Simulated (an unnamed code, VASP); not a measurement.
## Two plane-wave programs on WS2

Contents of INCAR:

```
ALGO     = Normal         # electronic algorithm
EDIFF    = 1E-6           # SCF threshold, eV
ENCUT    = 520            # plane-wave cutoff, eV
GGA      = PE             # functional
ISIF     = 2              # what is computed and relaxed
ISMEAR   = 0              # smearing method
IVDW     = 12             # dispersion correction
LASPH    = T              # aspherical terms in the spheres
LCHARG   = F              # write CHGCAR
LREAL    = F              # projectors in reciprocal space
LWAVE    = F              # write WAVECAR
NBANDS   = 35             # bands
NELM     = 60             # most SCF steps
PREC     = Accurate       # precision mode
SIGMA    = 0.05           # smearing width, eV
```

Contents of KPOINTS:

```
k-points
0
Gamma
  12 12 4
```

POSCAR

```
WS2
1.0
    3.1542063626      0.0000000000      0.0000000000
   -1.5771031813      2.7316228388     -0.0819486852
    0.0000000000     -0.3641971419     12.1399047294
W S
2 4
Direct
    0.3333333333      0.6666666667      0.2500000000
    0.6666666667      0.3333333333      0.7500000000
    0.3333333333      0.6666666667      0.6202873801
    0.6666666667      0.3333333333      0.1202873801
    0.3333333333      0.6666666667      0.8797126199
    0.6666666667      0.3333333333      0.3797126199
```

Input for the unnamed code:

```yaml
crystal:
  lattice:
    - [3.1542063626, 0.0, 0.0]
    - [-1.5771031813, 2.7316228388, -0.0819486852]
    - [0.0, -0.3641971419, 12.1399047294]
  atoms:
    - { symbol: W, position: [0.3333333333, 0.6666666667, 0.25] }
    - { symbol: W, position: [0.6666666667, 0.3333333333, 0.75] }
    - { symbol: S, position: [0.3333333333, 0.6666666667, 0.6202873801] }
    - { symbol: S, position: [0.6666666667, 0.3333333333, 0.1202873801] }
    - { symbol: S, position: [0.3333333333, 0.6666666667, 0.8797126199] }
    - { symbol: S, position: [0.6666666667, 0.3333333333, 0.3797126199] }
basis:
  ecutwfc: 420
kpoints:
  mp_grid: { grid: [12, 12, 4] }
hamiltonian:
  xc: pbe
  dispersion: d3bj
scf:
  occupations: { method: gaussian, width: 0.05 }
output:
  forces: true
  stress: true
  eigenvalues: true
```

Change from the starting cell: strain -0.0600 x Voigt [0, 0, 0, 1, 0, 0], atoms carried along.

Alike in both runs: task single point; functional PBE; dispersion D3(BJ); k mesh 12 × 12 × 4; occupations gaussian, width 0.05 eV; no spin polarisation.

|  | VASP | unnamed code |
| --- | --- | --- |
| version | VASP 6.6.1 | unnamed code |
| potentials or method | VASP PAW PBE potentials, release 64 (W_sv, S) | scalar-relativistic, plane waves, PAW |
| plane-wave cutoff (eV) | 520 | 420 |
| valence electrons in the cell | 52 | 52 |

|  | VASP | unnamed code | unnamed code less VASP |
| --- | --- | --- | --- |
| gap on the k mesh at the Fermi level (eV) | 0.88 | 0.86 | -0.017 |
| least direct gap on the mesh (eV) | 1.80 | 1.80 | -0.003 |
| pressure (GPa) | 0.8 | 0.8 | +0.04 |
| traceless stress, the component that is largest in VASP (GPa) | 9.63 | 9.63 | +0.001 |
| rms of the force components (eV/Å) | 0.440 | 0.440 | -0.0001 |

Atom by atom the forces differ by 0.001 eV/Å (rms over components).

Neither program's run includes spin-orbit coupling.

Cost of the runs:

|  | unnamed code | VASP |
| --- | --- | --- |
| wall time | 38 s | not given |
| run on | 1 thread | 1 core |
| processor | Intel Xeon Platinum 8259CL (Skylake/Cascade Lake) | Intel Xeon 8259CL |
| launch command | `dft run input.yaml --threads 1 --pin off --max-ram 2560MiB --backend cpu --events-out ev --progress --plain --runs-dir out` | `mpirun -np 1 vasp_std > vasp.out` |

Each time is that of a single run on a host shared with other jobs, which can slow it. A run may also have computed things that aren't shown. The unnamed code was a development build. These times show the scale of the cost.
